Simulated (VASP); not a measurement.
# SiI3 in VASP: a series of runs

Runs on SiI3. Level: PBE. Tasks: single point.

Everything below comes from runs of VASP 6.6.1. Logs are shortened: lines on timing, memory, paths and dates and some standing lists are left out, and cuts for length are marked.

## (1) The cell of the first run

The cell holds a sheet with vacuum, 4 atoms: a = 6.620 Å, b = 6.620 Å, c = 23.800 Å, α = 90.00°, β = 90.00°, γ = 120.00°.

The cell was generated, and may not be a known phase.

## (2) Single point, PBE

File INCAR:

```
  PREC = Accurate
  ENCUT = 520
  EDIFF = 1E-7
  ISMEAR = 0
  SIGMA = 0.1
  LREAL = F
  LASPH = T
  NELM = 100
  ALGO = Normal
  ISIF = 2
  LWAVE = F
  LCHARG = T
  LDIPOL = T
  IDIPOL = 3
  DIPOL = 0.5 0.5 0.294
  GGA = PE
  LELF = T
  LVHAR = T
  LVACPOTAV = T
  NBANDS = 20
```

File KPOINTS:

```
regular mesh
0
Gamma
  12 12 1
```

File POSCAR:

```
SiI3
1.0
    6.6199045650     -0.0000002781      0.0000000000
   -3.3099520416      5.7330056630      0.0000000000
    0.0000000000      0.0000000000     23.8000000000
Si I
1 3
Direct
    0.0000000000      0.0000000000      0.2941176471
    0.5000000000      0.0000000000      0.2941176471
    0.0000000000      0.5000000000      0.2941176471
    0.5000000000      0.5000000000      0.2941176471
```

Potentials or basis: VASP PAW PBE potentials, release 64 (Si, I).

On the command line:

```sh
cat potpaw_PBE.64/Si/POTCAR potpaw_PBE.64/I/POTCAR > POTCAR
mpirun -np 1 vasp_std > vasp.out
```

OUTCAR:

```text
PREC = Accurate
   ENCUT = 520
   EDIFF = 1E-7
   ISMEAR = 0
   LREAL = F
   LASPH = T
   NELM = 100
   ISIF = 2
   GGA = PE

 ion  position               nearest neighbor table
   1  0.000  0.000  0.294-   3 3.31   3 3.31   2 3.31   2 3.31   4 3.31   4 3.31
   2  0.500  0.000  0.294-   4 3.31   4 3.31   1 3.31   1 3.31   3 3.31   3 3.31
   3  0.000  0.500  0.294-   1 3.31   1 3.31   4 3.31   4 3.31   2 3.31   2 3.31
   4  0.500  0.500  0.294-   2 3.31   2 3.31   3 3.31   3 3.31   1 3.31   1 3.31

  LATTYP: Found a hexagonal cell.
 ALAT       =     6.6199045650
 C/A-ratio  =     3.5952179924

  Lattice vectors:

 A1 = (   6.6199045650,  -0.0000002781,   0.0000000000)
 A2 = (  -3.3099520416,   5.7330056630,   0.0000000000)
 A3 = (   0.0000000000,   0.0000000000,  23.8000000000)

Analysis of symmetry for initial positions (statically):
=====================================================================
 Subroutine PRICEL returns:
 Original cell was already a primitive cell.

 Routine SETGRP: Setting up the symmetry group for a
 hexagonal supercell.

 Subroutine GETGRP returns: Found 24 space group operations
 (whereof 12 operations were pure point group operations)
 out of a pool of 24 trial point group operations.

The static configuration has the point symmetry C_6v.
 The point group associated with its full space group is D_6h.

Analysis of symmetry for dynamics (positions and initial velocities):
=====================================================================
 Subroutine PRICEL returns:
 Original cell was already a primitive cell.

 Routine SETGRP: Setting up the symmetry group for a
 hexagonal supercell.

 Subroutine GETGRP returns: Found 24 space group operations
 (whereof 12 operations were pure point group operations)
 out of a pool of 24 trial point group operations.

The dynamic configuration has the point symmetry C_6v.
 The point group associated with its full space group is D_6h.

 Subroutine INISYM returns: Found 24 space group operations
 (whereof 12 operations are pure point group operations),
 and found     1 'primitive' translations

----------------------------------------------------------------------------------------

                                     Primitive cell

  volume of cell :     903.2564

  direct lattice vectors                    reciprocal lattice vectors
     6.619904565 -0.000000278  0.000000000     0.151059583  0.087214283  0.000000000
    -3.309952042  5.733005663  0.000000000     0.000000007  0.174428578  0.000000000
     0.000000000  0.000000000 23.800000000     0.000000000  0.000000000  0.042016807

  length of vectors
     6.619904565  6.619904565 23.800000000     0.174428578  0.174428578  0.042016807

  position of ions in fractional coordinates (direct lattice)
     0.000000000  0.000000000  0.294117647
     0.500000000  0.000000000  0.294117647
     1.000000000  0.500000000  0.294117647
     0.500000000  0.500000000  0.294117647

  ion indices of the primitive-cell ions
   primitive index   ion index
                 1           1
                 2           2
                 3           3
                 4           4

----------------------------------------------------------------------------------------

 KPOINTS: regular mesh

Automatic generation of k-mesh.
 Grid dimensions read from file:
 generate k-points for:   12   12    1

 Generating k-lattice:

  Cartesian coordinates                     Fractional coordinates (reciprocal lattice)
     0.012588299  0.007267857  0.000000000     0.083333333 -0.000000000  0.000000000
     0.000000001  0.014535715  0.000000000     0.000000000  0.083333333  0.000000000
     0.000000000  0.000000000  0.042016807     0.000000000  0.000000000  1.000000000

  Length of vectors
     0.014535715  0.014535715  0.042016807

  Shift w.r.t. Gamma in fractional coordinates (k-lattice)
     0.000000000  0.000000000  0.000000000

 Subroutine IBZKPT returns following result:
 ===========================================

 Found     19 irreducible k-points:

 Following reciprocal coordinates:
            Coordinates               Weight
  0.000000  0.000000  0.000000      1.000000
  0.083333 -0.000000  0.000000      6.000000
  0.166667  0.000000  0.000000      6.000000
  0.250000 -0.000000  0.000000      6.000000
  0.333333  0.000000  0.000000      6.000000
  0.416667  0.000000  0.000000      6.000000
[... 11 lines left out ...]
  0.333333  0.250000  0.000000     12.000000
  0.333333  0.333333  0.000000      2.000000
   k-points           NKPTS =     19   k-points in BZ     NKDIM =     19   number of bands    NBANDS=     20
   number of dos      NEDOS =    301   number of ions     NIONS =      4
   total plane-waves  NPLWV = 450000
   dimension x,y,z NGX =    50 NGY =   50 NGZ =  180
   dimension x,y,z NGXF=   100 NGYF=  100 NGZF=  360
   ions per type =               1   3
   NGX,Y,Z   is equivalent  to a cutoff of  12.56, 12.56, 12.57 a.u.
   NGXF,Y,Z  is equivalent  to a cutoff of  25.11, 25.11, 25.15 a.u.
 SYSTEM =  unknown system
   PREC   = accura    normal or accurate (medium, high low for compatibility)
   ISTART =      0    job   : 0-new  1-cont  2-samecut
   ICHARG =      2    charge: 1-file 2-atom 10-const
   ISPIN  =      1    spin polarized calculation?
   LNONCOLLINEAR =      F non collinear calculations
   LSORBIT =      F    spin-orbit coupling
   LASPH  =      T    aspherical Exc in radial PAW
   ENCUT  =  520.0 eV  38.22 Ry    6.18 a.u.  12.31 12.31 44.25*2*pi/ulx,y,z
   NELM   =    100;   NELMIN=  2; NELMDL= -5     # of ELM steps
   EDIFF  = 0.1E-06   stopping-criterion for ELM
   LREAL  =      F    real-space projection
   EDIFFG = 0.1E-05   stopping-criterion for IOM
   NSW    =      0    number of steps for IOM
   IBRION =     -1    ionic relax: 0-MD 1-quasi-New 2-CG
   NFREE  =      0    steps in history (QN), initial steepest desc. (CG)
   ISIF   =      2    stress and relaxation
   ISYM   =      2    0-nonsym 1-usesym 2-fastsym
   POTIM  = 0.5000    time-step for ionic-motion
   TEBEG  =    0.0;   TEEND  =   0.0 temperature during run
   PSTRESS=    0.0 pullay stress
   NELECT =      25.0000    total number of electrons
   NUPDOWN=      -1.0000    fix difference up-down
   EMIN   =  10.00;   EMAX   =-10.00  energy-range for DOS
   EFERMI =   0.00;   METHOD = LEGACY
   ISMEAR =     0;   SIGMA  =   0.10  broadening in eV -4-tet -1-fermi 0-gaus
   EFERMI_NEDOS =   21; number of points for ismear=-14 and -15
   IALGO  =     38    algorithm
   IMIX   =      4    mixing-type and parameters
     AMIX     =   0.40;   BMIX     =  1.00
     AMIX_MAG =   1.60;   BMIX_MAG =  1.00
  volume/ion in A,a.u.               =     225.81      1523.87
  Fermi-wavevector in a.u.,A,eV,Ry     =   0.495204  0.935801  3.336521  0.245227
  Thomas-Fermi vector in A             =   1.500535
   LORBIT       =      0    0 simple, 1 ext, 2 COOP (PROOUT), +10 PAW based schemes
   GGA     = PE    functional components
   LHFCALC =     F    Hartree Fock is set to
   AEXX    =    0.0000 exact exchange contribution
   IVDW    =     0    specifies the selected vdW correction
   LEPSILON=     F    determine dielectric tensor
   LRPA    =     F    only Hartree local field effects (RPA)
 non-spin polarized calculation
 Gauss-broadening in eV      SIGMA  =   0.10
  energy-cutoff  :      520.00
  volume of cell :      903.26
 maximum number of plane-waves:     24367
 NGX is ok and might be reduce to    50
   NGX = 25   NGY = 25   NGZ = 89

 dipolmoment           0.000000      0.000000     -0.000001 electrons x Angstroem

 number of electron      25.0000002 magnetization

 dipolmoment           0.000000      0.000000      0.000001 electrons x Angstroem

 Free energy of the ion-electron system (eV)
  ---------------------------------------------------
  ext. energy  EPLUGINS =         0.00000000
  ---------------------------------------------------
  free energy    TOTEN  =        -7.01538653 eV

  energy without entropy =       -6.97343531  energy(sigma->0) =       -6.99441092

 E-fermi :  -3.3981     XC(G=0):  -1.7524

 val. band max:       -3.4286971607   @ k =   0.2500   0.1667   0.0000
 cond. band min:      -3.3857234414   @ k =   0.5000  -0.0000   0.0000
 fundamental gap:      0.0429737193
 Fermi energy:        -3.3980811160

 k-point     1 :       0.0000    0.0000    0.0000
  band No.  band energies     occupation
      1     -17.1412      2.00000
      2     -15.4199      2.00000
      3     -15.4199      2.00000
      4     -10.2666      2.00000
      5      -8.8860      2.00000
      6      -8.2152      2.00000
[... 12 lines left out ...]
     19       1.5398      0.00000
     20       1.5732      0.00000

 k-point     2 :       0.0833   -0.0000    0.0000
  band No.  band energies     occupation
      1     -17.1212      2.00000
      2     -15.4582      2.00000
      3     -15.4229      2.00000
      4     -10.3315      2.00000
      5      -8.8165      2.00000
      6      -8.1636      2.00000
[... 12 lines left out ...]
     19       1.5716      0.00000
     20       1.6182      0.00000

 k-point     3 :       0.1667    0.0000    0.0000
  band No.  band energies     occupation
      1     -17.0623      2.00000
      2     -15.5660      2.00000
      3     -15.4309      2.00000
      4     -10.4804      2.00000
      5      -8.6235      2.00000
      6      -8.0113      2.00000
[... 12 lines left out ...]
     19       1.6669      0.00000
     20       1.7486      0.00000

 k-point     4 :       0.2500   -0.0000    0.0000
  band No.  band energies     occupation
      1     -16.9678      2.00000
      2     -15.7249      2.00000
      3     -15.4418      2.00000
      4     -10.6421      2.00000
      5      -8.3380      2.00000
      6      -7.7663      2.00000
[... 314 lines left out ...]
 k-point    18 :       0.3333    0.2500    0.0000
  band No.  band energies     occupation
      1     -16.5366      2.00000
      2     -16.2657      2.00000
      3     -15.5097      2.00000
      4     -10.8643      2.00000
      5      -7.5207      2.00000
      6      -6.7988      2.00000
[... 12 lines left out ...]
     19       2.2115      0.00000
     20       2.3273      0.00000

 k-point    19 :       0.3333    0.3333    0.0000
  band No.  band energies     occupation
      1     -16.4022      2.00000
      2     -16.4022      2.00000
      3     -15.5186      2.00000
      4     -10.8669      2.00000
      5      -7.2021      2.00000
      6      -7.2021      2.00000
[... 12 lines left out ...]
     19       1.8177      0.00000
     20       2.5634      0.00000

------------------------ aborting loop because EDIFF is reached ----------------------------------------

 vacuum level on the upper side and lower side of the slab       (xc-potential included)        -0.074        -0.074

  FORCE on cell =-STRESS in cart. coord.  units (eV):
  Direction    XX          YY          ZZ          XY          YZ          ZX
  --------------------------------------------------------------------------------------
  -------------------------------------------------------------------------------------
  Total        0.0055267      0.0055267     -0.0034856      0.0000000      0.0000000      0.0000000
  in kB        0.0098032      0.0098032     -0.0061827      0.0000000      0.0000000      0.0000000
  external PRESSURE =       0.0044746 kB  Pullay stress =       0.0000000 kB

 VOLUME and BASIS-vectors are now :
 -----------------------------------------------------------------------------
  energy-cutoff  :      520.00
  volume of cell :      903.26
      direct lattice vectors                 reciprocal lattice vectors
     6.619904565 -0.000000278  0.000000000     0.151059583  0.087214283  0.000000000
    -3.309952042  5.733005663  0.000000000     0.000000007  0.174428578  0.000000000
     0.000000000  0.000000000 23.800000000     0.000000000  0.000000000  0.042016807

 POSITION                                       TOTAL-FORCE (eV/Angst)
 -----------------------------------------------------------------------------------
      0.00000      0.00000      7.00000         0.000000     -0.000000     -0.000000
      3.30995     -0.00000      7.00000        -0.000000     -0.000000      0.000000
     -1.65498      2.86650      7.00000        -0.000000     -0.000000     -0.000000
      1.65498      2.86650      7.00000        -0.000000      0.000000      0.000000
 -----------------------------------------------------------------------------------
    total drift:                               -0.000000     -0.000000      0.000006

  FREE ENERGIE OF THE ION-ELECTRON SYSTEM (eV)
  ---------------------------------------------------
  free  energy   TOTEN  =        -7.0153865304 eV

  energy  without entropy=       -6.9734353089  energy(sigma->0) =       -6.99441092

 vacuum level on the upper side and lower side of the slab         1.442         1.442
```

It took 6.8 min on 1 thread of Intel Xeon 6975P-C (Granite Rapids), shared host; peak memory 1 GiB.

What came out:

```yaml
Free_energy: -7.0154 eV
Band_gap_on_the_k_mesh: zero (an odd number of electrons rules out a gap without spin polarisation)
Work_function_of_the_upper_face: 4.84 eV
Work_function_of_the_lower_face: 4.84 eV
```

Caveat: spin-orbit coupling is left out, which moves the levels of the heavy elements; an odd number of electrons without spin polarisation forces a metal; a magnetic or distorted state may lie lower.

## (3) Single point, PBE

This run uses another cell than the first one.

File INCAR:

```
  PREC = Accurate
  ENCUT = 520
  EDIFF = 1E-6
  ISMEAR = 0
  SIGMA = 0.1
  LREAL = False
  LASPH = True
  NELM = 100
  ALGO = Normal
  ISIF = 2
  LWAVE = False
  LCHARG = True
  LDIPOL = True
  IDIPOL = 3
  DIPOL = 0.5 0.5 0.294
  GGA = PE
  LELF = True
  LVHAR = True
  LVACPOTAV = True
  NBANDS = 20
```

File KPOINTS:

```
Automatic mesh
0
Gamma
  12 12 1
```

POSCAR, as its differences from that of step 2:

```diff
@@ -2,4 +2,4 @@
 1.0
-    6.6199045650     -0.0000002781      0.0000000000
-   -3.3099520416      5.7330056630      0.0000000000
+    6.5286234173     -0.0000002743      0.0000000000
+   -3.2643114711      5.6539538683      0.0000000000
     0.0000000000      0.0000000000     23.8000000000
```

Potentials or basis: VASP PAW PBE potentials, release 64 (Si, I).

On the command line:

```sh
cat potpaw_PBE.64/Si/POTCAR potpaw_PBE.64/I/POTCAR > POTCAR
mpirun -np 1 vasp_std > vasp.out
```

Run time: 6.8 min. Hardware: 1 thread of Intel Xeon 6975P-C (Granite Rapids), shared host; peak memory 1 GiB.

It converged, with:

```yaml
Free_energy: -6.9968 eV
Band_gap_on_the_k_mesh: zero (an odd number of electrons rules out a gap without spin polarisation)
Work_function_of_the_upper_face: 4.74 eV
Work_function_of_the_lower_face: 4.74 eV
```

Levels at points of the mesh, in eV from the Fermi level:
```csv
k point,band 8,band 9,band 10,band 11,band 12,band 13,band 14,band 15,band 16,band 17
"(0.00, 0.00, 0.00)",-3.55,-1.63,-1.63,-0.16,0.32,0.50,0.50,3.12,3.12,3.58
"(0.50, 0.00, 0.00)",-2.57,-2.53,-2.50,-1.96,-1.68,-0.16,0.00,0.65,2.34,4.73
```

Caveat: spin-orbit coupling is left out, which moves the levels of the heavy elements; an odd number of electrons without spin polarisation forces a metal; a magnetic or distorted state may lie lower.

## (4) Single point, PBE

This run uses another cell than the first one.

File INCAR:

```
PREC = Accurate
ENCUT = 520
EDIFF = 1E-7
ISMEAR = 0
SIGMA = 0.1
LREAL = False
LASPH = True
NELM = 100
ALGO = Normal
ISIF = 2
LWAVE = False
LCHARG = False
LDIPOL = True
IDIPOL = 3
DIPOL = 0.5 0.5 0.500
GGA = PE
NBANDS = 20
```

File KPOINTS:

```
regular mesh
0
Gamma
  3 3 1
```

File POSCAR:

```
SiI3
1.0
    6.8698950000      0.0000000000      0.0000000000
   -3.4349470000      5.9495030000      0.0000000000
    0.0000000000      0.0000000000     14.0000000000
Si I
1 3
Direct
    0.0000000000      0.0000000000      0.5000000000
    0.5000000000      0.0000000000      0.5000000000
    0.0000000000      0.5000000000      0.5000000000
    0.5000000000      0.5000000000      0.5000000000
```

On the command line:

```sh
cat potpaw_PBE.64/Si/POTCAR potpaw_PBE.64/I/POTCAR > POTCAR
mpirun -np 1 vasp_std > vasp.out
```

Wall time 69 s (1 thread of Intel Xeon 6975P-C (Granite Rapids), shared host); peak memory 0.65 GiB.

It converged, with:

```
Free energy            : -7.0404 eV
Band gap on the k mesh : zero (an odd number of electrons rules out a gap without spin polarisation)
```

Levels at points of the mesh, in eV from the Fermi level:
| k point | band 8 | band 9 | band 10 | band 11 | band 12 | band 13 | band 14 | band 15 | band 16 | band 17 |
| --- | --- | --- | --- | --- | --- | --- | --- | --- | --- | --- |
| (0.00, 0.00, 0.00) | -3.03 | -1.55 | -1.55 | -0.54 | 0.09 | 0.09 | 0.22 | 2.23 | 2.23 | 3.89 |

Caveat: spin-orbit coupling is left out, which moves the levels of the heavy elements; an odd number of electrons without spin polarisation forces a metal; a magnetic or distorted state may lie lower.

## (5) Summary

| cell | k mesh | gap on the mesh (eV) | work function (eV) |
| --- | --- | --- | --- |
| a = 6.620, b = 6.620, c = 23.800 Å, angles 90.0, 90.0, 120.0°, 4 atoms | 12 × 12 × 1 | none | 4.84 |
| a = 6.529, b = 6.529, c = 23.800 Å, angles 90.0, 90.0, 120.0°, 4 atoms | 12 × 12 × 1 | none | 4.74 |
| a = 6.870, b = 6.870, c = 14.000 Å, angles 90.0, 90.0, 120.0°, 4 atoms | 3 × 3 × 1 | none | - |

Alike in all rows: task single point; level PBE; potentials or basis VASP PAW PBE potentials, release 64 (Si, I); no spin polarisation; cutoff (eV) 520; smearing gaussian 0.1 eV.

Caveats: spin-orbit coupling is left out, which moves the levels of the heavy elements; an odd number of electrons without spin polarisation forces a metal; a magnetic or distorted state may lie lower.

Absolute energies hang on the potentials; compare differences alone.

The gap in the log of VASP goes by the Fermi energy; the results here count the filled bands.